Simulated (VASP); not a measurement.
Si11N16 (a cell with a defect): single point with LDA

System: Si11N16 (a cell with a defect).

```
CELL_PARAMETERS angstrom
7.66339 0.00000 0.00000
-3.83169 6.63669 0.00000
0.00000 0.00000 5.85228
ATOMIC_POSITIONS crystal
Si 0.23078 0.82931 0.36752
Si 0.40214 0.22573 0.62721
Si 0.82152 0.58585 0.12859
Si 0.17747 0.40100 0.37654
Si 0.58760 0.76176 0.37459
Si 0.76719 0.17759 0.12735
Si 0.22961 0.82892 0.88360
Si 0.82132 0.58840 0.62718
Si 0.17591 0.40181 0.86945
Si 0.58782 0.76277 0.87568
Si 0.76347 0.17250 0.62558
N 0.32972 0.66417 0.37598
N 0.68840 0.33963 0.13792
N 0.96663 0.67566 0.38255
N 0.29182 0.95695 0.12546
N 0.67156 0.70274 0.12500
N 0.33341 0.31071 0.40190
N 0.03670 0.31971 0.12291
N 0.70138 0.02477 0.37701
N 0.32947 0.66500 0.86988
N 0.66342 0.32910 0.63189
N 0.96519 0.67203 0.87286
N 0.30152 0.96495 0.62608
N 0.67063 0.70127 0.62558
N 0.33021 0.31052 0.85024
N 0.02111 0.33635 0.62194
N 0.70209 0.02621 0.87507
```

```
Program                : VASP 6.6.1
Task                   : single point
Functional             : LDA
Potentials or basis    : VASP PAW LDA potentials, release 64 (Si, N)
Cutoff                 : 520 eV
k mesh                 : 1 × 1 × 1, shifted
Occupations            : fermi-dirac, width 0.01 eV
Spin                   : collinear spin
Starting moments       : [0.0, 0.0, 0.0, 0.0, 0.0, 0.0, 0.0, 0.0, 0.0, 0.0, 0.0, 0.01, 0.06, 0.0, 0.05, 0.0, 0.27, 0.04, 0.0, 0.02, 0.0, 0.0, 0.0, 0.0, 0.26, 0.0, 0.0] μB
Fixed moment           : 1 μB
Dipole correction      : no
Charge                 : -3
Further INCAR settings : ALGO = Normal; EDIFF = 1e-06; NBANDS = 85; NELECT = 127.0
```

```
Largest force                                         : 0.383 eV/Å
Net moment                                            : 1.00 μB per cell
Site moments                                          : Si +0.00, -0.01, -0.00 (each value once); N +0.01, +0.07, +0.00, +0.04, -0.00, +0.27, +0.26 (each value once) μB
Valence electrons inside the program's atomic spheres : Si 1.71, 1.75, 1.70, 1.69, 1.72, 1.68 (each value once); N 3.92, 3.89, 3.91, 3.86, 3.90, 3.83, 3.94 (each value once)
```

Forces in eV/Å, atoms in the order of the input:
```
Si  -0.059 -0.014  0.033
Si  -0.147  0.170  0.048
Si  -0.069  0.074 -0.056
Si   0.191  0.001  0.002
Si   0.027 -0.094  0.022
Si   0.117 -0.055 -0.061
Si   0.010 -0.045  0.038
Si  -0.042 -0.044  0.020
Si   0.125  0.084 -0.037
Si  -0.019 -0.110  0.004
Si   0.079  0.147  0.001
N   -0.045  0.013  0.071
N    0.246  0.134 -0.201
N    0.046 -0.064 -0.146
N    0.089 -0.369 -0.006
N   -0.049  0.007  0.045
N   -0.268  0.149  0.228
N   -0.212 -0.006  0.147
N   -0.056  0.138  0.020
N   -0.006 -0.008  0.053
N    0.133  0.029 -0.076
N    0.079  0.038  0.093
N    0.021 -0.145 -0.029
N   -0.042 -0.012  0.021
N    0.040 -0.002 -0.368
N   -0.112 -0.124  0.120
N   -0.077  0.110  0.012
```

Run time: 11 min on 1 thread of Intel Xeon 8259CL, with other jobs on the host, peak memory 0.47 GiB.

Caveat: the k points lie up to 0.54 Å⁻¹ apart; the cell carries a net charge on a neutralising background, which shifts energy and pressure; the total moment is fixed, so each spin has its own Fermi level and the state may be an excited one.
